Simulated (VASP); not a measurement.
Input of a VASP 6.6.1 run:

Contents of INCAR:

```
PREC     = Accurate       # precision mode
ENCUT    = 500            # plane-wave cutoff, eV
EDIFF    = 1E-7           # SCF threshold, eV
ISMEAR   = 0              # smearing method
SIGMA    = 0.1            # smearing width, eV
LREAL    = False          # projectors in reciprocal space
LASPH    = True           # aspherical terms in the spheres
NELM     = 200            # most SCF steps
ALGO     = Normal         # electronic algorithm
ISIF     = 3              # what is computed and relaxed
LWAVE    = False          # write WAVECAR
LCHARG   = False          # write CHGCAR
GGA      = PE             # functional
IBRION   = 2              # ionic algorithm
NSW      = 100            # ionic steps
EDIFFG   = -0.01          # ionic threshold
GGA_COMPAT= False        
NELMIN   = 4            
LMAXMIX  = 6              # l up to which the mixer works
```

File KPOINTS:

```
regular mesh
0
Gamma
  8 8 8
```

Contents of POSCAR:

```
CsNdBr4
1.0
    0.0000000000      4.7880318200      4.7880318200
    4.7880318200      0.0000000000      4.7880318200
    4.7880318200      4.7880318200      0.0000000000
Cs Nd Br
1 1 4
Direct
    0.7500000000      0.7500000000      0.7500000000
    0.0000000000      0.0000000000      0.0000000000
    0.8754549900      0.3748483400      0.3748483400
    0.3748483400      0.3748483400      0.3748483400
    0.3748483400      0.8754549900      0.3748483400
    0.3748483400      0.3748483400      0.8754549900
```

Potentials or basis: VASP PAW PBE potentials, release 64 (Cs_sv, Nd_3, Br), 4f in core.

Launch:

```sh
$ cat potpaw_PBE.64/Cs_sv/POTCAR potpaw_PBE.64/Nd_3/POTCAR potpaw_PBE.64/Br/POTCAR > POTCAR
$ mpirun -np 1 vasp_std > vasp.out
```

Problem. Estimate the relaxed volume.

Solution. 33.33 Å³/atom.

Problem. Estimate the band gap on the k mesh.

Solution. Zero (bands 24 and 25 overlap by 0.13 eV).

Problem. Estimate the relaxed cell.

Solution. a = 6.564 Å, b = 6.564 Å, c = 6.564 Å, α = 60.00°, β = 60.00°, γ = 60.00°.

The path:
```tsv
step	energy change (eV)	largest force (eV/Å)	pressure (GPa)	volume (Å³)
1	0.0000	0.0113	-1.84	219.53
2	-0.1077	0.0031	-0.72	206.45
3	-0.1227	0.0011	-0.06	200.48
4	-0.1228	0.0014	0.00	199.96
```

Caveat: spin-orbit coupling is left out, which moves the levels of the heavy elements; the 4f electrons are frozen in the core, so they carry no moment and show no levels; the run has no spin polarisation. Spin polarisation is off, so any magnetic state and its effect on volume and gap are missing.

Run time: the PBE cell relaxation behind this (6 atoms in its input) took 14 min on one MPI rank of Intel Xeon Platinum 8259CL (Skylake/Cascade Lake). The host was shared with other jobs.
